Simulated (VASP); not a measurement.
# Ni3O4 (Cmmm) in VASP: single point with PBEsol

Aim: the single point of Ni3O4 with PBEsol.

Program: VASP 6.6.1. These are calculated values, not measurements. Logs are shortened: lines on timing, memory, paths and dates and some standing lists are left out, and cuts for length are marked.

## 1. The cell of the first run

Symmetry: Cmmm, No. 65, orthorhombic system. The conventional cell has a = 5.848 Å, b = 7.848 Å, c = 2.847 Å, α = 90.00°, β = 90.00°, γ = 90.00°. Within 2.6 Å of Ni (site symmetry 2/m) lie 6 O at 1.97 to 2.04 Å. Ni (site symmetry mmm) has 6 O at 1.86 to 1.89 Å within 2.5 Å. O (site symmetry 2mm) has 4 Ni at 1.89 to 1.97 Å and 1 O at 2.48 Å within 2.5 Å. Within 2.5 Å of O (site symmetry m2m) lie 5 Ni at 1.86 to 2.04 Å.

## 2. Single point, PBEsol

INCAR

```
SYSTEM = Ni3O4
  PREC = Accurate
  ENCUT = 520
  EDIFF = 1E-6
  ISMEAR = 0
  SIGMA = 0.15
  LREAL = .FALSE.
  LASPH = .TRUE.
  NELM = 80
  ALGO = Normal
  ISIF = 2
  LWAVE = .FALSE.
  LCHARG = .FALSE.
  GGA = PS
  NBANDS = 36
```

KPOINTS

```
regular mesh
0
G
  8 8 14
  0 0 0
```

POSCAR

```
Ni3O4
1.0
    2.9242323582     -3.9238236797      0.0000000000
    2.9242323582      3.9238236797      0.0000000000
    0.0000000000      0.0000000000      2.8472645958
Ni O
3 4
Direct
    0.5000000000      0.0000000000      0.5000000000
    0.0000000000      0.5000000000      0.5000000000
    0.0000000000      0.0000000000      0.0000000000
    0.7878888826      0.7878888826      0.5000000000
    0.2121111174      0.2121111174      0.5000000000
    0.2371644473      0.7628355527      0.0000000000
    0.7628355527      0.2371644473      0.0000000000
```

Potentials or basis: VASP PAW PBE potentials, release 64 (Ni, O).

On the command line:

```bash
> cat potpaw_PBE.64/Ni/POTCAR potpaw_PBE.64/O/POTCAR > POTCAR
> mpirun -np 1 vasp_std > vasp.out
```

OUTCAR:

```text
SYSTEM = Ni3O4
   PREC = Accurate
   ENCUT = 520
   EDIFF = 1E-6
   ISMEAR = 0
   LREAL = .FALSE.
   LASPH = .TRUE.
   NELM = 80
   ISIF = 2
   GGA = PS

 ion  position               nearest neighbor table
   1  0.500  0.000  0.500-   4 1.97   5 1.97   6 2.04   7 2.04   6 2.04   7 2.04   3 2.83   3 2.83
                             3 2.83   3 2.83   2 2.92   2 2.92
   2  0.000  0.500  0.500-   4 1.97   5 1.97   6 2.04   7 2.04   6 2.04   7 2.04   3 2.83   3 2.83
                             3 2.83   3 2.83   1 2.92   1 2.92
   3  0.000  0.000  0.000-   6 1.86   7 1.86   4 1.89   5 1.89   4 1.89   5 1.89   1 2.83   2 2.83
                             1 2.83   2 2.83   2 2.83   2 2.83   1 2.83   1 2.83
   4  0.788  0.788  0.500-   3 1.89   3 1.89   1 1.97   2 1.97
   5  0.212  0.212  0.500-   3 1.89   3 1.89   1 1.97   2 1.97
   6  0.237  0.763  0.000-   3 1.86   2 2.04   1 2.04   1 2.04   2 2.04
   7  0.763  0.237  0.000-   3 1.86   2 2.04   1 2.04   1 2.04   2 2.04

  LATTYP: Found a base centered orthorhombic cell.
 ALAT       =     5.8484647164
 B/A-ratio  =     1.3418303332
 C/A-ratio  =     0.4868396637

  Lattice vectors:

 A1 = (   2.9242323582,  -3.9238236797,   0.0000000000)
 A2 = (   2.9242323582,   3.9238236797,   0.0000000000)
 A3 = (   0.0000000000,   0.0000000000,   2.8472645958)

Analysis of symmetry for initial positions (statically):
=====================================================================
 Subroutine PRICEL returns:
 Original cell was already a primitive cell.

 Routine SETGRP: Setting up the symmetry group for a
 base centered orthorhombic supercell.

 Subroutine GETGRP returns: Found  8 space group operations
 (whereof  8 operations were pure point group operations)
 out of a pool of  8 trial point group operations.

The static configuration has the point symmetry D_2h.

Analysis of symmetry for dynamics (positions and initial velocities):
=====================================================================
 Subroutine PRICEL returns:
 Original cell was already a primitive cell.

 Routine SETGRP: Setting up the symmetry group for a
 base centered orthorhombic supercell.

 Subroutine GETGRP returns: Found  8 space group operations
 (whereof  8 operations were pure point group operations)
 out of a pool of  8 trial point group operations.

The dynamic configuration has the point symmetry D_2h.

 Subroutine INISYM returns: Found  8 space group operations
 (whereof  8 operations are pure point group operations),
 and found     1 'primitive' translations

----------------------------------------------------------------------------------------

                                     Primitive cell

  volume of cell :      65.3400

  direct lattice vectors                    reciprocal lattice vectors
     2.924232358 -3.923823680  0.000000000     0.170985045 -0.127426725  0.000000000
     2.924232358  3.923823680  0.000000000     0.170985045  0.127426725  0.000000000
     0.000000000  0.000000000  2.847264596     0.000000000  0.000000000  0.351214285

  length of vectors
     4.893621068  4.893621068  2.847264596     0.213245060  0.213245060  0.351214285

  position of ions in fractional coordinates (direct lattice)
     0.500000000  0.000000000  0.500000000
     0.000000000  0.500000000  0.500000000
     0.000000000  0.000000000  0.000000000
     0.787888883  0.787888883  0.500000000
     0.212111117  0.212111117  0.500000000
     0.237164447  0.762835553  0.000000000
     0.762835553  0.237164447  0.000000000

  ion indices of the primitive-cell ions
   primitive index   ion index
                 1           1
                 2           2
                 3           3
                 4           4
                 5           5
                 6           6
                 7           7

----------------------------------------------------------------------------------------

 KPOINTS: regular mesh

Automatic generation of k-mesh.
 Grid dimensions read from file:
 generate k-points for:    8    8   14

 Generating k-lattice:

  Cartesian coordinates                     Fractional coordinates (reciprocal lattice)
     0.021373131 -0.015928341  0.000000000     0.125000000  0.000000000  0.000000000
     0.021373131  0.015928341  0.000000000     0.000000000  0.125000000  0.000000000
     0.000000000  0.000000000  0.025086735     0.000000000  0.000000000  0.071428571

  Length of vectors
     0.026655633  0.026655633  0.025086735

  Shift w.r.t. Gamma in fractional coordinates (k-lattice)
     0.000000000  0.000000000  0.000000000

 Subroutine IBZKPT returns following result:
 ===========================================

 Found    168 irreducible k-points:

 Following reciprocal coordinates:
            Coordinates               Weight
  0.000000  0.000000  0.000000      1.000000
  0.125000  0.000000  0.000000      4.000000
  0.250000  0.000000  0.000000      4.000000
  0.375000 -0.000000  0.000000      4.000000
  0.500000  0.000000  0.000000      2.000000
  0.125000  0.125000  0.000000      2.000000
[... 16 lines left out ...]
  0.125000  0.000000  0.071429      8.000000
  0.250000  0.000000  0.071429      8.000000
 [... further k-points ...]
   k-points           NKPTS =    168   k-points in BZ     NKDIM =    168   number of bands    NBANDS=     36
   number of dos      NEDOS =    301   number of ions     NIONS =      7
   total plane-waves  NPLWV =  31104
   dimension x,y,z NGX =    36 NGY =   36 NGZ =   24
   dimension x,y,z NGXF=    72 NGYF=   72 NGZF=   48
   ions per type =               3   4
   NGX,Y,Z   is equivalent  to a cutoff of  12.23, 12.23, 14.01 a.u.
   NGXF,Y,Z  is equivalent  to a cutoff of  24.46, 24.46, 28.03 a.u.
 SYSTEM =  Ni3O4
   PREC   = accura    normal or accurate (medium, high low for compatibility)
   ISTART =      0    job   : 0-new  1-cont  2-samecut
   ICHARG =      2    charge: 1-file 2-atom 10-const
   ISPIN  =      1    spin polarized calculation?
   LNONCOLLINEAR =      F non collinear calculations
   LSORBIT =      F    spin-orbit coupling
   LASPH  =      T    aspherical Exc in radial PAW
   ENCUT  =  520.0 eV  38.22 Ry    6.18 a.u.   9.10  9.10  5.29*2*pi/ulx,y,z
   NELM   =     80;   NELMIN=  2; NELMDL= -5     # of ELM steps
   EDIFF  = 0.1E-05   stopping-criterion for ELM
   LREAL  =      F    real-space projection
   EDIFFG = 0.1E-04   stopping-criterion for IOM
   NSW    =      0    number of steps for IOM
   IBRION =     -1    ionic relax: 0-MD 1-quasi-New 2-CG
   NFREE  =      0    steps in history (QN), initial steepest desc. (CG)
   ISIF   =      2    stress and relaxation
   ISYM   =      2    0-nonsym 1-usesym 2-fastsym
   POTIM  = 0.5000    time-step for ionic-motion
   TEBEG  =    0.0;   TEEND  =   0.0 temperature during run
   PSTRESS=    0.0 pullay stress
   NELECT =      54.0000    total number of electrons
   NUPDOWN=      -1.0000    fix difference up-down
   EMIN   =  10.00;   EMAX   =-10.00  energy-range for DOS
   EFERMI =   0.00;   METHOD = LEGACY
   ISMEAR =     0;   SIGMA  =   0.15  broadening in eV -4-tet -1-fermi 0-gaus
   EFERMI_NEDOS =   21; number of points for ismear=-14 and -15
   IALGO  =     38    algorithm
   IMIX   =      4    mixing-type and parameters
     AMIX     =   0.40;   BMIX     =  1.00
     AMIX_MAG =   1.60;   BMIX_MAG =  1.00
  volume/ion in A,a.u.               =       9.33        62.99
  Fermi-wavevector in a.u.,A,eV,Ry     =   1.536313  2.903210 32.113252  2.360257
  Thomas-Fermi vector in A             =   2.642979
   LORBIT       =      0    0 simple, 1 ext, 2 COOP (PROOUT), +10 PAW based schemes
   GGA     = PS    functional components
   LHFCALC =     F    Hartree Fock is set to
   AEXX    =    0.0000 exact exchange contribution
   IVDW    =     0    specifies the selected vdW correction
   LEPSILON=     F    determine dielectric tensor
   LRPA    =     F    only Hartree local field effects (RPA)
 non-spin polarized calculation
 Gauss-broadening in eV      SIGMA  =   0.15
  energy-cutoff  :      520.00
  volume of cell :       65.34
 maximum number of plane-waves:      1781
   NGX = 19   NGY = 19   NGZ = 11

 number of electron      54.0000039 magnetization

 Free energy of the ion-electron system (eV)
  ---------------------------------------------------
  ext. energy  EPLUGINS =         0.00000000
  ---------------------------------------------------
  free energy    TOTEN  =       -44.25948501 eV

  energy without entropy =      -44.20646348  energy(sigma->0) =      -44.23297424

 E-fermi :   6.4460     XC(G=0): -12.2446

 val. band max:        6.4449160085   @ k =   0.3750  -0.0000   0.5000
 cond. band min:       6.4497853559   @ k =  -0.3750   0.3750   0.1429
 fundamental gap:      0.0048693474
 Fermi energy:         6.4460453537

 k-point     1 :       0.0000    0.0000    0.0000
  band No.  band energies     occupation
      1     -14.4773      2.00000
      2     -12.7322      2.00000
      3     -12.5468      2.00000
      4     -12.4064      2.00000
      5      -2.2094      2.00000
      6      -1.3347      2.00000
[... 28 lines left out ...]
     35      15.6680      0.00000
     36      17.5677      0.00000

 k-point     2 :       0.1250    0.0000    0.0000
  band No.  band energies     occupation
      1     -14.4380      2.00000
      2     -12.7808      2.00000
      3     -12.5513      2.00000
      4     -12.4151      2.00000
      5      -2.0963      2.00000
      6      -1.2435      2.00000
[... 28 lines left out ...]
     35      15.8286      0.00000
     36      17.5477      0.00000
[... 817 lines left out ...]
     35      15.9714      0.00000
     36      17.5187      0.00000

 k-point    24 :       0.2500    0.0000    0.0714
  band No.  band energies     occupation
      1     -14.2855      2.00000
      2     -12.9041      2.00000
      3     -12.5452      2.00000
      4     -12.4277      2.00000
      5      -1.7479      2.00000
      6      -0.9233      2.00000
[... 28 lines left out ...]
     35      16.2717      0.00000
     36      17.5912      0.00000

 [... further k-points ...]

------------------------ aborting loop because EDIFF is reached ----------------------------------------

  FORCE on cell =-STRESS in cart. coord.  units (eV):
  Direction    XX          YY          ZZ          XY          YZ          ZX
  --------------------------------------------------------------------------------------
  -------------------------------------------------------------------------------------
  Total        0.0731284      0.1345345      0.1444044     -0.0000000      0.0000000      0.0000000
  in kB        1.7931527      3.2988681      3.5408848     -0.0000000      0.0000000      0.0000000
  external PRESSURE =       2.8776352 kB  Pullay stress =       0.0000000 kB

 VOLUME and BASIS-vectors are now :
 -----------------------------------------------------------------------------
  energy-cutoff  :      520.00
  volume of cell :       65.34
      direct lattice vectors                 reciprocal lattice vectors
     2.924232358 -3.923823680  0.000000000     0.170985045 -0.127426725  0.000000000
     2.924232358  3.923823680  0.000000000     0.170985045  0.127426725  0.000000000
     0.000000000  0.000000000  2.847264596     0.000000000  0.000000000  0.351214285

 POSITION                                       TOTAL-FORCE (eV/Angst)
 -----------------------------------------------------------------------------------
      1.46212     -1.96191      1.42363        -0.000000     -0.000000      0.000000
      1.46212      1.96191      1.42363        -0.000000     -0.000000      0.000000
      0.00000      0.00000      0.00000        -0.000000     -0.000000      0.000000
      4.60794      0.00000      1.42363        -0.052417     -0.000000     -0.000000
      1.24052      0.00000      1.42363         0.052417     -0.000000      0.000000
      2.92423      2.06264      0.00000        -0.000000     -0.057110      0.000000
      2.92423     -2.06264      0.00000        -0.000000      0.057110      0.000000
 -----------------------------------------------------------------------------------
    total drift:                                0.000000      0.000000      0.000000

  FREE ENERGIE OF THE ION-ELECTRON SYSTEM (eV)
  ---------------------------------------------------
  free  energy   TOTEN  =       -44.2594850073 eV

  energy  without entropy=      -44.2064634791  energy(sigma->0) =      -44.23297424
```

Wall time 9.1 min (1 thread of AMD EPYC 7R13 (Zen 3), shared host); peak memory 0.37 GiB.

What came out:

* Free energy: -44.2595 eV
* Pressure: 0.3 GPa
* Largest force: 0.057 eV/Å
* Band gap on the k mesh: zero (bands 27 and 28 overlap by 0.33 eV)

Forces in eV/Å, atoms in the order of the input:
```
Ni   0.000  0.000  0.000
Ni   0.000  0.000  0.000
Ni   0.000  0.000  0.000
O   -0.052  0.000  0.000
O    0.052  0.000  0.000
O    0.000 -0.057  0.000
O    0.000  0.057  0.000
```

Caveat: the PAW data sets were made with another functional, which shifts forces and pressure a little; the run has no spin polarisation; semilocal functionals often make such compounds metallic where correlation or magnetic order opens a gap, which also shifts bond lengths.
